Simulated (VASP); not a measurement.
Set up this calculation in VASP 6.6.1, as the native input.

| Quantity | Value |
| --- | --- |
| Task | single point |
| Functional | PBE |
| Potentials or basis | VASP PAW PBE potentials, release 64 (Mg, B) |
| Cutoff | 600 eV |
| k mesh | 10 × 10 × 10 |
| Occupations | gaussian, width 0.1 eV |
| Spin | no spin polarisation |
| Dipole correction | no |
| Further INCAR settings | ALGO = Normal; EDIFF = 1e-06; NBANDS = 14 |

The structure of Mg2B3 lies in POSCAR:

```
Mg2B3
1.0
    4.2916877301      0.0000000000      0.0000000000
    0.0000000000      4.2916877301      0.0000000000
    0.0000000000      0.0000000000      4.2916877301
Mg B
2 3
Direct
    0.5000000000      0.5000000000      0.5000000000
    0.0000000000      0.0000000000      0.0000000000
    0.0000000000      0.5000000000      0.5000000000
    0.5000000000      0.0000000000      0.5000000000
    0.5000000000      0.5000000000      0.0000000000
```

The input as run:

INCAR

```
SYSTEM = Mg2B3
PREC = Accurate ; ENCUT = 600
EDIFF = 1E-6 ; ISMEAR = 0
SIGMA = 0.1 ; LREAL = .FALSE.
LASPH = .TRUE. ; NELM = 120
ALGO = Normal ; ISIF = 2
LWAVE = .FALSE. ; LCHARG = .FALSE.
GGA = PE ; NBANDS = 14
GGA_COMPAT = .FALSE.
```

KPOINTS

```
Automatic mesh
0
G
  10 10 10
  0 0 0
```

Potentials or basis: VASP PAW PBE potentials, release 64 (Mg, B).

Launch:

```console
$ cat potpaw_PBE.64/Mg/POTCAR potpaw_PBE.64/B/POTCAR > POTCAR
$ mpirun -np 1 vasp_std > vasp.out
```

Results of the run:

The pressure is 0.1 GPa and the band gap on the k mesh is zero (an odd number of electrons rules out a gap without spin polarisation).

Caveat: an odd number of electrons without spin polarisation forces a metal; a magnetic or distorted state may lie lower.

It took 56 s on 1 thread of Intel Xeon 8259CL (shared host), peak memory 0.24 GiB.
